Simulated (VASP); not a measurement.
# BeTe (Pm-3m) in VASP: single point with PBEsol

Aim: the single point of BeTe with PBEsol.

Program: VASP 6.6.1. These are calculated values, not measurements. Logs are shortened: lines on timing, memory, paths and dates and some standing lists are left out, and cuts for length are marked.

## 1. The cell of the first run

It takes space group Pm-3m (No. 221, cubic). Conventional cell: a = 3.299 Å, b = 3.299 Å, c = 3.299 Å, α = 90.00°, β = 90.00°, γ = 90.00°. Be (site symmetry m-3m) has 8 Te at 2.86 Å and 6 Be at 3.30 Å within 3.8 Å. Te (site symmetry m-3m) has 8 Be at 2.86 Å and 6 Te at 3.30 Å within 3.8 Å.

## 2. Single point, PBEsol (Sr replaced by Be, lengths x 0.822, strained)

File INCAR:

```
ALGO = Normal
EDIFF = 1E-6
ENCUT = 520
GGA = PS
ISIF = 2
ISMEAR = 0
LASPH = True
LCHARG = True
LELF = True
LREAL = False
LVHAR = True
LWAVE = False
NBANDS = 11
NELM = 100
PREC = Accurate
SIGMA = 0.1
```

File KPOINTS:

```
k-points
0
Gamma
  6 6 6
```

File POSCAR:

```
BeTe
1.0
    3.2992708259      0.0000000000      0.0000000000
    0.0000000000      3.2992708259      0.0000000000
    0.0000000000      0.0000000000      3.2992708259
Be Te
1 1
Direct
    0.0000000000      0.0000000000      0.0000000000
    0.5000000000      0.5000000000      0.5000000000
```

Potentials or basis: VASP PAW PBE potentials, release 64 (Be, Te).

The run is started by

```
> cat potpaw_PBE.64/Be/POTCAR potpaw_PBE.64/Te/POTCAR > POTCAR
> mpirun -np 1 vasp_std > vasp.out
```

OUTCAR:

```text
EDIFF = 1E-6
   ENCUT = 520
   GGA = PS
   ISIF = 2
   ISMEAR = 0
   LASPH = True
   LREAL = False
   NELM = 100
   PREC = Accurate

 ion  position               nearest neighbor table
   1  0.000  0.000  0.000-   2 2.86   2 2.86   2 2.86   2 2.86   2 2.86   2 2.86   2 2.86   2 2.86

   2  0.500  0.500  0.500-   1 2.86   1 2.86   1 2.86   1 2.86   1 2.86   1 2.86   1 2.86   1 2.86

  LATTYP: Found a simple cubic cell.
 ALAT       =     3.2992708259

  Lattice vectors:

 A1 = (   3.2992708259,   0.0000000000,   0.0000000000)
 A2 = (   0.0000000000,   3.2992708259,   0.0000000000)
 A3 = (   0.0000000000,   0.0000000000,   3.2992708259)

Analysis of symmetry for initial positions (statically):
=====================================================================
 Subroutine PRICEL returns:
 Original cell was already a primitive cell.

 Routine SETGRP: Setting up the symmetry group for a
 simple cubic supercell.

 Subroutine GETGRP returns: Found 48 space group operations
 (whereof 48 operations were pure point group operations)
 out of a pool of 48 trial point group operations.

The static configuration has the point symmetry O_h .

Analysis of symmetry for dynamics (positions and initial velocities):
=====================================================================
 Subroutine PRICEL returns:
 Original cell was already a primitive cell.

 Routine SETGRP: Setting up the symmetry group for a
 simple cubic supercell.

 Subroutine GETGRP returns: Found 48 space group operations
 (whereof 48 operations were pure point group operations)
 out of a pool of 48 trial point group operations.

The dynamic configuration has the point symmetry O_h .

 Subroutine INISYM returns: Found 48 space group operations
 (whereof 48 operations are pure point group operations),
 and found     1 'primitive' translations

----------------------------------------------------------------------------------------

                                     Primitive cell

  volume of cell :      35.9132

  direct lattice vectors                    reciprocal lattice vectors
     3.299270826  0.000000000  0.000000000     0.303097276  0.000000000  0.000000000
     0.000000000  3.299270826  0.000000000     0.000000000  0.303097276  0.000000000
     0.000000000  0.000000000  3.299270826     0.000000000  0.000000000  0.303097276

  length of vectors
     3.299270826  3.299270826  3.299270826     0.303097276  0.303097276  0.303097276

  position of ions in fractional coordinates (direct lattice)
     0.000000000  0.000000000  0.000000000
     0.500000000  0.500000000  0.500000000

  ion indices of the primitive-cell ions
   primitive index   ion index
                 1           1
                 2           2

----------------------------------------------------------------------------------------

 KPOINTS: k-points

Automatic generation of k-mesh.
 Grid dimensions read from file:
 generate k-points for:    6    6    6

 Generating k-lattice:

  Cartesian coordinates                     Fractional coordinates (reciprocal lattice)
     0.050516213  0.000000000  0.000000000     0.166666667  0.000000000  0.000000000
     0.000000000  0.050516213  0.000000000     0.000000000  0.166666667  0.000000000
     0.000000000  0.000000000  0.050516213     0.000000000  0.000000000  0.166666667

  Length of vectors
     0.050516213  0.050516213  0.050516213

  Shift w.r.t. Gamma in fractional coordinates (k-lattice)
     0.000000000  0.000000000  0.000000000

 Subroutine IBZKPT returns following result:
 ===========================================

 Found     20 irreducible k-points:

 Following reciprocal coordinates:
            Coordinates               Weight
  0.000000  0.000000  0.000000      1.000000
  0.166667  0.000000  0.000000      6.000000
  0.333333  0.000000  0.000000      6.000000
  0.500000  0.000000  0.000000      3.000000
  0.166667  0.166667  0.000000     12.000000
  0.333333  0.166667  0.000000     24.000000
[... 12 lines left out ...]
  0.500000  0.500000  0.333333      6.000000
  0.500000  0.500000  0.500000      1.000000
   k-points           NKPTS =     20   k-points in BZ     NKDIM =     20   number of bands    NBANDS=     11
   number of dos      NEDOS =    301   number of ions     NIONS =      2
   total plane-waves  NPLWV =  21952
   dimension x,y,z NGX =    28 NGY =   28 NGZ =   28
   dimension x,y,z NGXF=    56 NGYF=   56 NGZF=   56
   ions per type =               1   1
   NGX,Y,Z   is equivalent  to a cutoff of  14.11, 14.11, 14.11 a.u.
   NGXF,Y,Z  is equivalent  to a cutoff of  28.22, 28.22, 28.22 a.u.
 SYSTEM =  unknown system
   PREC   = accura    normal or accurate (medium, high low for compatibility)
   ISTART =      0    job   : 0-new  1-cont  2-samecut
   ICHARG =      2    charge: 1-file 2-atom 10-const
   ISPIN  =      1    spin polarized calculation?
   LNONCOLLINEAR =      F non collinear calculations
   LSORBIT =      F    spin-orbit coupling
   LASPH  =      T    aspherical Exc in radial PAW
   ENCUT  =  520.0 eV  38.22 Ry    6.18 a.u.   6.13  6.13  6.13*2*pi/ulx,y,z
   NELM   =    100;   NELMIN=  2; NELMDL= -5     # of ELM steps
   EDIFF  = 0.1E-05   stopping-criterion for ELM
   LREAL  =      F    real-space projection
   EDIFFG = 0.1E-04   stopping-criterion for IOM
   NSW    =      0    number of steps for IOM
   IBRION =     -1    ionic relax: 0-MD 1-quasi-New 2-CG
   NFREE  =      0    steps in history (QN), initial steepest desc. (CG)
   ISIF   =      2    stress and relaxation
   ISYM   =      2    0-nonsym 1-usesym 2-fastsym
   POTIM  = 0.5000    time-step for ionic-motion
   TEBEG  =    0.0;   TEEND  =   0.0 temperature during run
   PSTRESS=    0.0 pullay stress
   NELECT =       8.0000    total number of electrons
   NUPDOWN=      -1.0000    fix difference up-down
   EMIN   =  10.00;   EMAX   =-10.00  energy-range for DOS
   EFERMI =   0.00;   METHOD = LEGACY
   ISMEAR =     0;   SIGMA  =   0.10  broadening in eV -4-tet -1-fermi 0-gaus
   EFERMI_NEDOS =   21; number of points for ismear=-14 and -15
   IALGO  =     38    algorithm
   IMIX   =      4    mixing-type and parameters
     AMIX     =   0.40;   BMIX     =  1.00
     AMIX_MAG =   1.60;   BMIX_MAG =  1.00
  volume/ion in A,a.u.               =      17.96       121.18
  Fermi-wavevector in a.u.,A,eV,Ry     =   0.992400  1.875365 13.399810  0.984858
  Thomas-Fermi vector in A             =   2.124209
   LORBIT       =      0    0 simple, 1 ext, 2 COOP (PROOUT), +10 PAW based schemes
   GGA     = PS    functional components
   LHFCALC =     F    Hartree Fock is set to
   AEXX    =    0.0000 exact exchange contribution
   IVDW    =     0    specifies the selected vdW correction
   LEPSILON=     F    determine dielectric tensor
   LRPA    =     F    only Hartree local field effects (RPA)
 non-spin polarized calculation
 Gauss-broadening in eV      SIGMA  =   0.10
  energy-cutoff  :      520.00
  volume of cell :       35.91
 maximum number of plane-waves:       992
 NGX is ok and might be reduce to    28
   NGX = 13   NGY = 13   NGZ = 13

 number of electron       7.9999999 magnetization

 Free energy of the ion-electron system (eV)
  ---------------------------------------------------
  ext. energy  EPLUGINS =         0.00000000
  ---------------------------------------------------
  free energy    TOTEN  =        -6.19016065 eV

  energy without entropy =       -6.18398967  energy(sigma->0) =       -6.18707516

 E-fermi :   8.5325     XC(G=0): -10.4246

 val. band max:        8.3462837857   @ k =   0.5000   0.3333   0.3333
 cond. band min:       8.5515314461   @ k =   0.3333   0.0000   0.0000
 fundamental gap:      0.2052476604
 Fermi energy:         8.5324566064

 k-point     1 :       0.0000    0.0000    0.0000
  band No.  band energies     occupation
      1      -6.0087      2.00000
      2       7.1984      2.00000
      3       7.1984      2.00000
      4       7.1984      2.00000
      5       9.4867      0.00000
      6      12.4394      0.00000
      7      12.4394      0.00000
      8      17.1578      0.00000
      9      17.1578      0.00000
     10      17.1578      0.00000
     11      23.0319      0.00000

 k-point     2 :       0.1667    0.0000    0.0000
  band No.  band energies     occupation
      1      -5.6986      2.00000
      2       4.7001      2.00000
      3       7.5589      2.00000
      4       7.5589      2.00000
      5      10.2923      0.00000
      6      12.7721      0.00000
      7      15.0035      0.00000
      8      15.9795      0.00000
      9      15.9795      0.00000
     10      16.2449      0.00000
     11      21.1248      0.00000

 k-point     3 :       0.3333    0.0000    0.0000
  band No.  band energies     occupation
      1      -4.8859      2.00000
      2       1.7883      2.00000
      3       8.5515      0.78735
      4       8.5515      0.78735
      5      11.0319      0.00000
      6      13.6782      0.00000
      7      13.6782      0.00000
      8      13.7528      0.00000
      9      14.5456      0.00000
     10      18.0811      0.00000
     11      19.7758      0.00000

 k-point     4 :       0.5000    0.0000    0.0000
  band No.  band energies     occupation
      1      -4.2785      2.00000
      2       0.4428      2.00000
      3       9.4314      0.00000
      4       9.4314      0.00000
      5      11.6127      0.00000
      6      12.2649      0.00000
      7      12.2649      0.00000
      8      13.5406      0.00000
      9      14.9172      0.00000
     10      16.2250      0.00000
     11      23.6761      0.00000
[... 183 lines left out ...]
 k-point    18 :       0.5000    0.3333    0.3333
  band No.  band energies     occupation
      1      -1.9757      2.00000
      2       2.8223      2.00000
      3       4.7027      2.00000
      4       5.2480      2.00000
      5       8.2994      1.99902
      6       8.3463      1.99153
      7      10.6734      0.00000
      8      11.9605      0.00000
      9      23.0876      0.00000
     10      23.2410      0.00000
     11      23.7068      0.00000

 k-point    19 :       0.5000    0.5000    0.3333
  band No.  band energies     occupation
      1      -1.3670      2.00000
      2       3.5803      2.00000
      3       3.5803      2.00000
      4       5.8019      2.00000
      5       6.9394      2.00000
      6       9.2033      0.00000
      7       9.2033      0.00000
      8      10.5605      0.00000
      9      24.5483      0.00000
     10      24.5488      0.00000
     11      24.8723      0.00000

 k-point    20 :       0.5000    0.5000    0.5000
  band No.  band energies     occupation
      1      -0.7920      2.00000
      2       4.4612      2.00000
      3       4.4612      2.00000
      4       4.4612      2.00000
      5       7.6252      2.00000
      6       7.6252      2.00000
      7       7.6252      2.00000
      8       9.3956      0.00000
      9      25.9855      0.00000
     10      25.9855      0.00000
     11      25.9855      0.00000

------------------------ aborting loop because EDIFF is reached ----------------------------------------

  FORCE on cell =-STRESS in cart. coord.  units (eV):
  Direction    XX          YY          ZZ          XY          YZ          ZX
  --------------------------------------------------------------------------------------
  -------------------------------------------------------------------------------------
  Total        0.1648536      0.1648536      0.1648536      0.0000000     -0.0000000      0.0000000
  in kB        7.3545351      7.3545351      7.3545351      0.0000000     -0.0000000      0.0000000
  external PRESSURE =       7.3545351 kB  Pullay stress =       0.0000000 kB

 VOLUME and BASIS-vectors are now :
 -----------------------------------------------------------------------------
  energy-cutoff  :      520.00
  volume of cell :       35.91
      direct lattice vectors                 reciprocal lattice vectors
     3.299270826  0.000000000  0.000000000     0.303097276  0.000000000  0.000000000
     0.000000000  3.299270826  0.000000000     0.000000000  0.303097276  0.000000000
     0.000000000  0.000000000  3.299270826     0.000000000  0.000000000  0.303097276

 POSITION                                       TOTAL-FORCE (eV/Angst)
 -----------------------------------------------------------------------------------
      0.00000      0.00000      0.00000         0.000000      0.000000      0.000000
      1.64964      1.64964      1.64964         0.000000      0.000000      0.000000
 -----------------------------------------------------------------------------------
    total drift:                               -0.000000      0.000000      0.000000

  FREE ENERGIE OF THE ION-ELECTRON SYSTEM (eV)
  ---------------------------------------------------
  free  energy   TOTEN  =        -6.1901606468 eV

  energy  without entropy=       -6.1839896731  energy(sigma->0) =       -6.18707516
```

Run time: 6.4 s. Hardware: 1 thread of AMD EPYC 9R45 (Zen 5), shared host; peak memory 0.13 GiB.

What came out:

```yaml
Free_energy: -6.1902 eV
Pressure: 0.7 GPa
Band_gap_on_the_k_mesh: zero (bands 4 and 5 overlap by 2.78 eV)
```

Caveat: the cell differs from its parent crystal (Sr replaced by Be, lengths x 0.822, strained); the PAW data sets were made with another functional, which shifts forces and pressure a little; spin-orbit coupling is left out, which moves the levels of the heavy elements.

The gap in the log of VASP goes by the Fermi energy; the results here count the filled bands.